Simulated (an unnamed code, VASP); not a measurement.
Ga in VASP and in the unnamed code

The input INCAR:

```
SYSTEM = Ga
PREC = Accurate
ENCUT = 520
EDIFF = 1E-8
ISMEAR = -1
SIGMA = 0.03
LREAL = .False.
LASPH = .True.
NELM = 80
ALGO = Normal
ISIF = 2
LWAVE = .False.
LCHARG = .False.
GGA = PE
LEFG = .True.
NBANDS = 20
```

File KPOINTS:

```
Automatic mesh
0
Gamma
  14 14 11
  0 0 0
```

The input POSCAR:

```
Ga
1.0
    1.4101245334     -4.1054710295      0.0000000000
    1.4101245334      4.1054710295      0.0000000000
   -0.1197535260      0.0000000000      3.3952393258
Ga
2
Direct
    0.8690000000      0.1310000000      0.2500000000
    0.1310000000      0.8690000000      0.7500000000
```

Input for the unnamed code:

```yaml
crystal:
  lattice:
    - [1.4101245334, -4.1054710295, 0.0]
    - [1.4101245334, 4.1054710295, 0.0]
    - [-0.119753526, 0.0, 3.3952393258]
  atoms:
    - { symbol: Ga, position: [0.869, 0.131, 0.25] }
    - { symbol: Ga, position: [0.131, 0.869, 0.75] }
kpoints:
  mp_grid: { grid: [14, 14, 11] }
scf:
  occupations: { method: fermi_dirac, width: 0.03 }
hamiltonian:
  xc: pbe
  pseudopotentials: { kind: all_electron, datasets: crystal }
output:
  forces: true
  stress: true
  eigenvalues: true
  efg: { contact_densities: true }
```

Change from the starting cell: volume scaled by 1.06, crystal datasets.

Alike in both runs: task electric field gradients; functional PBE; k mesh 14 × 14 × 11; occupations fermi-dirac, width 0.03 eV; no spin polarisation.

```csv
,VASP,unnamed code
version,VASP 6.6.1,unnamed code
potentials or method,"VASP PAW PBE potentials, release 64 (Ga_d), cutoff 520 eV","all-electron PAW with datasets made for the crystal, scalar-relativistic"
```

```csv
,VASP,unnamed code,unnamed code less VASP
pressure (GPa),-1.1,-1.1,-0.08
"traceless stress, the component that is largest in VASP (GPa)",-0.19,-0.17,+0.020
rms of the force components (eV/Å),0.091,0.090,-0.0009
size of Vzz on the site where it differs most (V/Å²),22.9,24.7,+1.79
```

Atom by atom the forces differ by 0.001 eV/Å (rms over components). The unnamed code ran all-electron here, and VASP with PAW potentials.

Cost of the runs:

- unnamed code: 76 s of wall time on 1 thread of an Arm Neoverse V2, started by `dft run input.yaml --threads 1 --pin off --max-ram 3072MiB --backend cpu --events-out ev --progress --plain --runs-dir out`.

Each time is that of a single run on a shared host, so it is rough. A time includes anything else that the run computed. The unnamed code was a development build. These times show the scale of the cost.
